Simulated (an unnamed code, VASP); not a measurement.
## TaN in VASP and in the unnamed code

INCAR

```
ALGO = Normal ; EDIFF = 1E-6
ENCUT = 600 ; GGA = CA
GGA_COMPAT = False ; ISIF = 2
ISMEAR = 0 ; LASPH = True
LCHARG = False ; LREAL = False
LWAVE = False ; NBANDS = 16
NELM = 120 ; PREC = Accurate
SIGMA = 0.15
```

File KPOINTS:

```
k-points
0
Gamma
  18 18 18
```

Contents of POSCAR:

```
TaN
1.0
    0.0000000000      2.2101387059      2.2101387059
    2.2101387059      0.0000000000      2.2101387059
    2.2101387059      2.2101387059      0.0000000000
Ta N
1 1
Direct
    0.4989139126      0.5010860874      0.5010860874
    0.0140304995     -0.0140304995     -0.0140304995
```

Input for the unnamed code:

```yaml
crystal:
  lattice:
    - [0.0, 2.2101387059, 2.2101387059]
    - [2.2101387059, 0.0, 2.2101387059]
    - [2.2101387059, 2.2101387059, 0.0]
  atoms:
    - { symbol: Ta, position: [0.4989139126, 0.5010860874, 0.5010860874] }
    - { symbol: "N", position: [0.0140304995, -0.0140304995, -0.0140304995] }
basis:
  ecutwfc: 520.0
kpoints:
  mp_grid: { grid: [18, 18, 18] }
hamiltonian:
  xc: lda
  pseudopotentials: { kind: paw, paw: { folder: soft_1 } }
scf:
  occupations: { method: gaussian, width: 0.15 }
output:
  forces: true
  stress: true
  eigenvalues: true
```

Change from the starting cell: mode 4 frozen in at -0.061 Å, equal normal strain along x, y and z +0.0167.

Alike in both runs: task single point; functional LDA; k mesh 18 × 18 × 18; occupations gaussian, width 0.15 eV; no spin polarisation.

|  | VASP | unnamed code |
| --- | --- | --- |
| version | VASP 6.6.1 | unnamed code |
| potentials or method | VASP PAW LDA potentials, release 64 (Ta_sv_GW, N), cutoff 600 eV | scalar-relativistic, plane waves, PAW |
| valence electrons in the cell | 18 | 18 |

|  | VASP | unnamed code | unnamed code less VASP |
| --- | --- | --- | --- |
| gap on the k mesh at the Fermi level (eV) | none | none | - |
| pressure (GPa) | -15.0 | -16.1 | -1.14 |
| traceless stress, the component that is largest in VASP (GPa) | 1.35 | 1.34 | -0.011 |
| rms of the force components (eV/Å) | 0.254 | 0.250 | -0.0046 |

LDA's correlation is that of Perdew and Zunger in VASP and of Perdew and Wang (1992) in the unnamed code. Atom by atom the forces differ by 0.005 eV/Å (rms over components). A gap of «none» marks a metal or a gap that the smearing closes.

Neither program's run includes spin-orbit coupling.

Time and hardware:

- unnamed code: 19 s of wall time on 1 thread of an AMD EPYC 7R43 (Zen 3), started by `dft run input.yaml --threads 1 --pin off --max-ram 2048MiB --backend cpu --events-out ev --progress --plain --runs-dir out`.

Each run was timed once on a host shared with other jobs, which can slow it. A run may also have computed things that aren't shown. The unnamed code was a development build.
